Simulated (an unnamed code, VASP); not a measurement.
**Two plane-wave programs on InSb**

```
CELL_PARAMETERS angstrom
4.64532 0.00000 0.00000
-2.32266 4.02297 0.00000
0.00000 0.00000 19.04912
ATOMIC_POSITIONS crystal
In 0.33333 0.66667 0.27689
In 0.44444 0.55556 0.56428
Sb 0.66667 0.33333 0.23623
Sb 0.77778 0.22222 0.52362
```

Alike in both runs: task single point; functional PBE; dispersion D3(BJ); k mesh 6 × 6 × 1; occupations gaussian, width 0.05 eV; no spin polarisation.

```csv
,VASP,unnamed code
version,VASP 6.6.1,unnamed code
potentials or method,"VASP PAW PBE potentials, release 64 (In_d, Sb), cutoff 400 eV","scalar-relativistic, plane waves, PAW"
valence electrons in the cell,36,56
```

```csv
,VASP,unnamed code,unnamed code less VASP
gap on the k mesh at the Fermi level (eV),0.13,0.14,+0.007
least direct gap on the mesh (eV),0.13,0.14,+0.007
rms of the force components (eV/Å),0.035,0.034,-0.0011
```

VASP's potentials hold 36 valence electrons a cell and the unnamed code's 56, so a difference there can come from the potentials and not from the codes. The unnamed code's warnings: xc potential rough in thin density.

Neither program's run includes spin-orbit coupling.

Run times:

|  | VASP | unnamed code |
| --- | --- | --- |
| wall time | not given | 10 s |
| run on | 1 core | 1 thread |
| processor | Intel Xeon 8259CL | Intel Xeon Platinum 8559C (Emerald Rapids) |
| launch command | `mpirun -np 1 vasp_std > vasp.out` | `dft run input.yaml --threads 1 --pin off --max-ram 3072MiB --backend cpu --events-out ev --progress --plain --runs-dir out` |

Each run was timed once on a host shared with other jobs, which can slow it. A time includes anything else that the run computed. The unnamed code was a development build.
